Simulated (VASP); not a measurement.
A run of VASP 6.6.1:

Contents of INCAR:

```
PREC     = Accurate       # precision mode
ENCUT    = 600            # plane-wave cutoff, eV
EDIFF    = 1E-6           # SCF threshold, eV
ISMEAR   = 0              # smearing method
SIGMA    = 0.1            # smearing width, eV
LREAL    = F              # projectors in reciprocal space
LASPH    = T              # aspherical terms in the spheres
NELM     = 100            # most SCF steps
ALGO     = Fast           # electronic algorithm
ISIF     = 3              # what is computed and relaxed
LWAVE    = F              # write WAVECAR
LCHARG   = F              # write CHGCAR
GGA      = PE             # functional
IBRION   = 2              # ionic algorithm
NSW      = 90             # ionic steps
EDIFFG   = -0.04          # ionic threshold
```

File KPOINTS:

```
Automatic mesh
0
Gamma
  6 6 2
```

Contents of POSCAR:

```
Ta
1.0
    2.7922747574     -1.8454800085      0.0000000000
    2.7922747574      1.8454800085      0.0000000000
    0.0000000000      0.0000000000      7.5281728814
Ta
4
Direct
    0.8500000000      0.1500000000      0.1170000000
    0.6500000000      0.3500000000      0.6170000000
    0.1500000000      0.8500000000      0.8830000000
    0.3500000000      0.6500000000      0.3830000000
```

Potentials or basis: VASP PAW PBE potentials, release 64 (Ta_pv).

The run is started by

```console
$ cat potpaw_PBE.64/Ta_pv/POTCAR > POTCAR
$ mpirun -np 1 vasp_std > vasp.out
```

Hardware: 1 thread of AMD EPYC 9R45 (Zen 5), on a shared host.

Task: How long does it take, and how much memory?

Result: Run time: 13 min on 1 thread of AMD EPYC 9R45 (Zen 5) (shared host), peak memory 0.21 GiB. Counts: scf iterations 431, k points 26, ion steps 28.
